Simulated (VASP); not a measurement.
# Ti3O (P6_3/mcm) in VASP: relaxation of shape and atoms at fixed volume with PBEsol

Aim: the relaxation of shape and atoms at fixed volume of Ti3O with PBEsol.

Program: VASP 6.6.1. These are calculated values, not measurements. Logs are shortened: lines on timing, memory, paths and dates and some standing lists are left out, and cuts for length are marked.

## Step 1: The cell of the first run

The structure is hexagonal, space group P6_3/mcm (No. 193). The conventional cell has a = 5.014 Å, b = 5.014 Å, c = 4.797 Å, α = 90.00°, β = 90.00°, γ = 120.00°. Ti (site symmetry m2m) has 2 O at 2.04 Å within 2.7 Å. Within 2.7 Å of O (site symmetry -3m) lie 6 Ti at 2.04 Å and 2 O at 2.40 Å.

## Step 2: Relaxation of shape and atoms at fixed volume, PBEsol (13.06 Å³/atom)

INCAR

```
PREC     = Accurate       # precision mode
ENCUT    = 600            # plane-wave cutoff, eV
EDIFF    = 1E-7           # SCF threshold, eV
ISMEAR   = 0              # smearing method
SIGMA    = 0.1            # smearing width, eV
LREAL    = False          # projectors in reciprocal space
LASPH    = True           # aspherical terms in the spheres
NELM     = 120            # most SCF steps
ALGO     = Normal         # electronic algorithm
ISIF     = 4              # what is computed and relaxed
LWAVE    = False          # write WAVECAR
LCHARG   = False          # write CHGCAR
GGA      = PS             # functional
IBRION   = 2              # ionic algorithm
NSW      = 50             # ionic steps
EDIFFG   = -0.01          # ionic threshold
GGA_COMPAT= False        
NELMIN   = 4
```

KPOINTS

```
Automatic mesh
0
Gamma
  12 12 8
```

POSCAR

```
Ti3O
1.0
    5.0143244286      0.0000000000      0.0000000000
   -2.5071622143      4.3425323380      0.0000000000
    0.0000000000      0.0000000000      4.7968670424
Ti O
6 2
Direct
    0.0000000000      0.6708131062      0.7500000000
    0.0000000000      0.3291868938      0.2500000000
    0.6708131062      0.0000000000      0.7500000000
    0.6708131062      0.6708131062      0.2500000000
    0.3291868938      0.3291868938      0.7500000000
    0.3291868938      0.0000000000      0.2500000000
    0.0000000000      0.0000000000      0.5000000000
    0.0000000000      0.0000000000      0.0000000000
```

Potentials or basis: VASP PAW PBE potentials, release 64 (Ti_sv, O).

The run is started by

```sh
cat potpaw_PBE.64/Ti_sv/POTCAR potpaw_PBE.64/O/POTCAR > POTCAR
mpirun -np 1 vasp_std > vasp.out
```

OUTCAR:

```text
PREC = Accurate
   ENCUT = 600
   EDIFF = 1E-7
   ISMEAR = 0
   LREAL = False
   LASPH = True
   NELM = 120
   ISIF = 4
   GGA = PS
   IBRION = 2
   NSW = 50
   EDIFFG = -0.01
   NELMIN = 4

 ion  position               nearest neighbor table
   1  0.000  0.671  0.750-   7 2.04   8 2.04   3 2.86   5 2.86   4 2.91   4 2.91   6 2.91   6 2.91
                             3 2.91   5 2.91   5 2.91   3 2.91
   2  0.000  0.329  0.250-   7 2.04   8 2.04   6 2.86   4 2.86   5 2.91   5 2.91   3 2.91   3 2.91
                             6 2.91   4 2.91   4 2.91   6 2.91
   3  0.671  0.000  0.750-   7 2.04   8 2.04   5 2.86   1 2.86   2 2.91   4 2.91   2 2.91   4 2.91
                             5 2.91   1 2.91   5 2.91   1 2.91
   4  0.671  0.671  0.250-   7 2.04   8 2.04   6 2.86   2 2.86   1 2.91   1 2.91   3 2.91   3 2.91
                             6 2.91   2 2.91   2 2.91   6 2.91
   5  0.329  0.329  0.750-   7 2.04   8 2.04   3 2.86   1 2.86   2 2.91   2 2.91   6 2.91   6 2.91
                             3 2.91   1 2.91   1 2.91   3 2.91
   6  0.329  0.000  0.250-   7 2.04   8 2.04   2 2.86   4 2.86   5 2.91   1 2.91   5 2.91   1 2.91
                             2 2.91   4 2.91   2 2.91   4 2.91
   7  0.000  0.000  0.500-   3 2.04   6 2.04   1 2.04   4 2.04   5 2.04   2 2.04
   8  0.000  0.000  0.000-   3 2.04   6 2.04   1 2.04   4 2.04   5 2.04   2 2.04

  LATTYP: Found a hexagonal cell.
 ALAT       =     5.0143244286
 C/A-ratio  =     0.9566327649

  Lattice vectors:

 A1 = (   5.0143244286,   0.0000000000,   0.0000000000)
 A2 = (  -2.5071622143,   4.3425323380,   0.0000000000)
 A3 = (   0.0000000000,   0.0000000000,   4.7968670424)

Analysis of symmetry for initial positions (statically):
=====================================================================
 Subroutine PRICEL returns:
 Original cell was already a primitive cell.

 Routine SETGRP: Setting up the symmetry group for a
 hexagonal supercell.

 Subroutine GETGRP returns: Found 24 space group operations
 (whereof 12 operations were pure point group operations)
 out of a pool of 24 trial point group operations.

The static configuration has the point symmetry D_3d.
 The point group associated with its full space group is D_6h.

Analysis of symmetry for dynamics (positions and initial velocities):
=====================================================================
 Subroutine PRICEL returns:
 Original cell was already a primitive cell.

 Routine SETGRP: Setting up the symmetry group for a
 hexagonal supercell.

 Subroutine GETGRP returns: Found 24 space group operations
 (whereof 12 operations were pure point group operations)
 out of a pool of 24 trial point group operations.

The dynamic configuration has the point symmetry D_3d.
 The point group associated with its full space group is D_6h.

 Subroutine INISYM returns: Found 24 space group operations
 (whereof 12 operations are pure point group operations),
 and found     1 'primitive' translations

----------------------------------------------------------------------------------------

                                     Primitive cell

  volume of cell :     104.4511

  direct lattice vectors                    reciprocal lattice vectors
     5.014324429  0.000000000  0.000000000     0.199428660  0.115140190  0.000000000
    -2.507162214  4.342532338  0.000000000     0.000000000  0.230280381  0.000000000
     0.000000000  0.000000000  4.796867042     0.000000000  0.000000000  0.208469401

  length of vectors
     5.014324429  5.014324429  4.796867042     0.230280381  0.230280381  0.208469401

  position of ions in fractional coordinates (direct lattice)
     0.000000000  0.670813106  0.750000000
     0.000000000  0.329186894  0.250000000
     0.670813106  0.000000000  0.750000000
     0.670813106  0.670813106  0.250000000
     0.329186894  0.329186894  0.750000000
     0.329186894  0.000000000  0.250000000
     0.000000000  0.000000000  0.500000000
     0.000000000  0.000000000  0.000000000

  ion indices of the primitive-cell ions
   primitive index   ion index
                 1           1
                 2           2
                 3           3
                 4           4
                 5           5
                 6           6
                 7           7
                 8           8

----------------------------------------------------------------------------------------

 KPOINTS: Automatic mesh

Automatic generation of k-mesh.
 Grid dimensions read from file:
 generate k-points for:   12   12    8

 Generating k-lattice:

  Cartesian coordinates                     Fractional coordinates (reciprocal lattice)
     0.016619055  0.009595016  0.000000000     0.083333333 -0.000000000  0.000000000
     0.000000000  0.019190032  0.000000000     0.000000000  0.083333333  0.000000000
     0.000000000  0.000000000  0.026058675     0.000000000  0.000000000  0.125000000

  Length of vectors
     0.019190032  0.019190032  0.026058675

  Shift w.r.t. Gamma in fractional coordinates (k-lattice)
     0.000000000  0.000000000  0.000000000

 Subroutine IBZKPT returns following result:
 ===========================================

 Found     95 irreducible k-points:

 Following reciprocal coordinates:
            Coordinates               Weight
  0.000000  0.000000  0.000000      1.000000
  0.083333  0.000000  0.000000      6.000000
  0.166667  0.000000  0.000000      6.000000
  0.250000  0.000000  0.000000      6.000000
  0.333333 -0.000000  0.000000      6.000000
  0.416667  0.000000  0.000000      6.000000
[... 16 lines left out ...]
  0.250000  0.000000  0.125000     12.000000
  0.333333 -0.000000  0.125000     12.000000
 [... further k-points ...]
   k-points           NKPTS =     95   k-points in BZ     NKDIM =     95   number of bands    NBANDS=     50
   number of dos      NEDOS =    301   number of ions     NIONS =      8
   total plane-waves  NPLWV =  64000
   dimension x,y,z NGX =    40 NGY =   40 NGZ =   40
   dimension x,y,z NGXF=    80 NGYF=   80 NGZF=   80
   ions per type =               6   2
   NGX,Y,Z   is equivalent  to a cutoff of  13.26, 13.26, 13.86 a.u.
   NGXF,Y,Z  is equivalent  to a cutoff of  26.52, 26.52, 27.73 a.u.
 SYSTEM =  unknown system
   PREC   = accura    normal or accurate (medium, high low for compatibility)
   ISTART =      0    job   : 0-new  1-cont  2-samecut
   ICHARG =      2    charge: 1-file 2-atom 10-const
   ISPIN  =      1    spin polarized calculation?
   LNONCOLLINEAR =      F non collinear calculations
   LSORBIT =      F    spin-orbit coupling
   LASPH  =      T    aspherical Exc in radial PAW
   ENCUT  =  600.0 eV  44.10 Ry    6.64 a.u.  10.01 10.01  9.58*2*pi/ulx,y,z
   NELM   =    120;   NELMIN=  4; NELMDL= -5     # of ELM steps
   EDIFF  = 0.1E-06   stopping-criterion for ELM
   LREAL  =      F    real-space projection
   EDIFFG = -.1E-01   stopping-criterion for IOM
   NSW    =     50    number of steps for IOM
   IBRION =      2    ionic relax: 0-MD 1-quasi-New 2-CG
   NFREE  =      1    steps in history (QN), initial steepest desc. (CG)
   ISIF   =      4    stress and relaxation
   ISYM   =      2    0-nonsym 1-usesym 2-fastsym
   POTIM  = 0.5000    time-step for ionic-motion
   TEBEG  =    0.0;   TEEND  =   0.0 temperature during run
   PSTRESS=    0.0 pullay stress
   NELECT =      84.0000    total number of electrons
   NUPDOWN=      -1.0000    fix difference up-down
   EMIN   =  10.00;   EMAX   =-10.00  energy-range for DOS
   EFERMI =   0.00;   METHOD = LEGACY
   ISMEAR =     0;   SIGMA  =   0.10  broadening in eV -4-tet -1-fermi 0-gaus
   EFERMI_NEDOS =   21; number of points for ismear=-14 and -15
   IALGO  =     38    algorithm
   IMIX   =      4    mixing-type and parameters
     AMIX     =   0.40;   BMIX     =  1.00
     AMIX_MAG =   1.60;   BMIX_MAG =  1.00
  volume/ion in A,a.u.               =      13.06        88.11
  Fermi-wavevector in a.u.,A,eV,Ry     =   1.522405  2.876928 31.534454  2.317717
  Thomas-Fermi vector in A             =   2.630989
   LORBIT       =      0    0 simple, 1 ext, 2 COOP (PROOUT), +10 PAW based schemes
   GGA     = PS    functional components
   LHFCALC =     F    Hartree Fock is set to
   AEXX    =    0.0000 exact exchange contribution
   IVDW    =     0    specifies the selected vdW correction
   LEPSILON=     F    determine dielectric tensor
   LRPA    =     F    only Hartree local field effects (RPA)
 conjugate gradient relaxation of ions
 non-spin polarized calculation
 Gauss-broadening in eV      SIGMA  =   0.10
  energy-cutoff  :      600.00
  volume of cell :      104.45
 maximum number of plane-waves:      3516
   NGX = 21   NGY = 21   NGZ = 19

--------------------------------------- Ionic step        1  -------------------------------------------

 number of electron      84.0000017 magnetization

 Free energy of the ion-electron system (eV)
  ---------------------------------------------------
  ext. energy  EPLUGINS =         0.00000000
  ---------------------------------------------------
  free energy    TOTEN  =       -71.39980830 eV

  energy without entropy =      -71.37557357  energy(sigma->0) =      -71.38769094

------------------------ aborting loop because EDIFF is reached ----------------------------------------

  FORCE on cell =-STRESS in cart. coord.  units (eV):
  Direction    XX          YY          ZZ          XY          YZ          ZX
  --------------------------------------------------------------------------------------
  -------------------------------------------------------------------------------------
  Total        3.6819044      3.6819044      3.9804486      0.0000000     -0.0000000      0.0000000
  in kB       56.4767787     56.4767787     61.0561519      0.0000000     -0.0000000      0.0000000
  external PRESSURE =      58.0032365 kB  Pullay stress =       0.0000000 kB
[... 153 lines left out ...]
  energy  without entropy=      -71.3844652700  energy(sigma->0) =      -71.39713065

--------------------------------------- Ionic step        5  -------------------------------------------

 number of electron      84.0000015 magnetization

 Free energy of the ion-electron system (eV)
  ---------------------------------------------------
  ext. energy  EPLUGINS =         0.00000000
  ---------------------------------------------------
  free energy    TOTEN  =       -71.40994876 eV

  energy without entropy =      -71.38450204  energy(sigma->0) =      -71.39722540

 E-fermi :   9.6078     XC(G=0): -12.3400

 val. band max:        9.6061801813   @ k =   0.2500   0.2500   0.1250
 cond. band min:       9.6081157813   @ k =   0.0833   0.0000   0.5000
 fundamental gap:      0.0019356000
 Fermi energy:         9.6078163705

 k-point     1 :       0.0000    0.0000    0.0000
  band No.  band energies     occupation
      1     -47.2706      2.00000
      2     -47.1458      2.00000
      3     -47.1043      2.00000
      4     -47.1043      2.00000
      5     -47.0968      2.00000
      6     -47.0968      2.00000
[... 1261 lines left out ...]
     49      10.8569      0.00000
     50      11.1566      0.00000

 [... further k-points ...]
[... 5 lines left out ...]
  --------------------------------------------------------------------------------------
  -------------------------------------------------------------------------------------
  Total        3.2464579      3.2464579      3.2305729      0.0000000      0.0000000      0.0000000
  in kB       49.7974595     49.7974595     49.5537990      0.0000000      0.0000000      0.0000000
  external PRESSURE =      49.7162393 kB  Pullay stress =       0.0000000 kB
[... 23 lines left out ...]
  FREE ENERGIE OF THE ION-ELECTRON SYSTEM (eV)
  ---------------------------------------------------
  free  energy   TOTEN  =       -71.4099487565 eV

  energy  without entropy=      -71.3845020434  energy(sigma->0) =      -71.39722540

 reached required accuracy - stopping structural energy minimisation
```

Run time: 25 min. Hardware: 1 thread of Intel Xeon Platinum 8559C (Emerald Rapids), shared host; peak memory 0.55 GiB.

Results:

```
Free energy               : -71.4099 eV
Energy gained by relaxing : 1.3 meV/atom
Ionic steps               : 5
Pressure after relaxing   : 5.0 GPa
Band gap on the k mesh    : zero (bands 42 and 43 overlap by 0.73 eV)
```

Step by step:
```csv
step,energy change (eV),largest force (eV/Å),pressure (GPa),volume (Å³)
1,0.0000,0.2987,5.80,104.45
2,-0.0079,0.1238,4.75,104.45
3,-0.0094,0.0065,5.03,104.45
4,-0.0100,0.0026,5.00,104.45
5,-0.0101,0.0006,4.97,104.45
```

Final structure:
```yaml
crystal:
  lattice:
    - [5.00348, 0.00000, 0.00000]
    - [-2.50174, 4.33314, 0.00000]
    - [0.00000, 0.00000, 4.81768]
  atoms:
    - { symbol: Ti, position: [0.00000, 0.66868, 0.75000] }
    - { symbol: Ti, position: [0.00000, 0.33132, 0.25000] }
    - { symbol: Ti, position: [0.66868, 0.00000, 0.75000] }
    - { symbol: Ti, position: [0.66868, 0.66868, 0.25000] }
    - { symbol: Ti, position: [0.33132, 0.33132, 0.75000] }
    - { symbol: Ti, position: [0.33132, 0.00000, 0.25000] }
    - { symbol: O, position: [0.00000, 0.00000, 0.50000] }
    - { symbol: O, position: [0.00000, 0.00000, 0.00000] }
```

Levels at points of the mesh, in eV from the Fermi level:
```
           k point  band 39  band 40  band 41  band 42  band 43  band 44  band 45  band 46
(0.00, 0.00, 0.00)    -0.79    -0.75    -0.75    -0.23    -0.23     0.02     0.78     0.78
(0.50, 0.00, 0.00)    -1.45    -0.91    -0.76     0.20     0.35     0.65     0.66     0.80
(0.00, 0.00, 0.50)    -0.94    -0.94    -0.25    -0.25    -0.07    -0.07    -0.07    -0.07
(0.50, 0.00, 0.50)    -0.88    -0.88    -0.81    -0.81     0.07     0.07     0.42     0.42
```

Caveat: the PAW data sets were made with another functional, which shifts forces and pressure a little.
